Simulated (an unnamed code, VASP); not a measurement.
## NaHF2: VASP beside the unnamed code

```xyz
4
Lattice="1.6973 0.9799 4.5708 -1.6973 0.9799 4.5708 0.0000 -1.9599 4.5708" Properties=species:S:1:pos:R:3 pbc="T T T"
Na    0.0000    0.0000    0.0000
H     0.0000    0.0000    6.8562
F     0.0000    0.0000    7.9933
F     0.0000    0.0000    5.7192
```

Alike in both runs: task single point; functional LDA; k mesh 7 × 7 × 7; occupations fermi-dirac, width 0.03 eV; no spin polarisation.

|  | VASP | unnamed code |
| --- | --- | --- |
| version | VASP 6.6.1 | unnamed code |
| potentials or method | VASP PAW LDA potentials, release 64 (Na_pv, H, F), cutoff 520 eV | all-electron LAPW, scalar-relativistic |

The unnamed code gave:

| Quantity | Value |
| --- | --- |
| gap on the k mesh at the Fermi level (eV) | 6.76 |
| pressure (GPa) | -1.3 |
| traceless stress, the component that is largest in VASP (GPa) | 0.17 |
| rms of the force components (eV/Å) | 0.061 |

Task: What did VASP give for the same quantities?

Result: gap on the k mesh at the Fermi level (eV): 6.74; pressure (GPa): -1.4; traceless stress, the component that is largest in VASP (GPa): 0.73; rms of the force components (eV/Å): 0.094.

LDA's correlation is that of Perdew and Zunger in VASP and of Perdew and Wang (1992) in the unnamed code. Atom by atom the forces differ by 0.033 eV/Å (rms over components). The unnamed code ran all-electron here, and VASP with PAW potentials.

Cost of the runs:

|  | VASP | unnamed code |
| --- | --- | --- |
| wall time | not given | 8.6 s |
| run on | 1 core | 1 thread |
| processor | Intel Xeon Platinum 8488C (Sapphire Rapids) | AMD EPYC 9R45 (Zen 5) |
| launch command | `mpirun -np 1 vasp_std > vasp.out` | `dft run input.yaml --threads 1 --pin off --max-ram 3072MiB --backend cpu --events-out ev --progress --plain --runs-dir out` |

Each time is that of a single run on a shared host, so it is rough. A time includes anything else that the run computed. The unnamed code was a development build. These times show the scale of the cost.
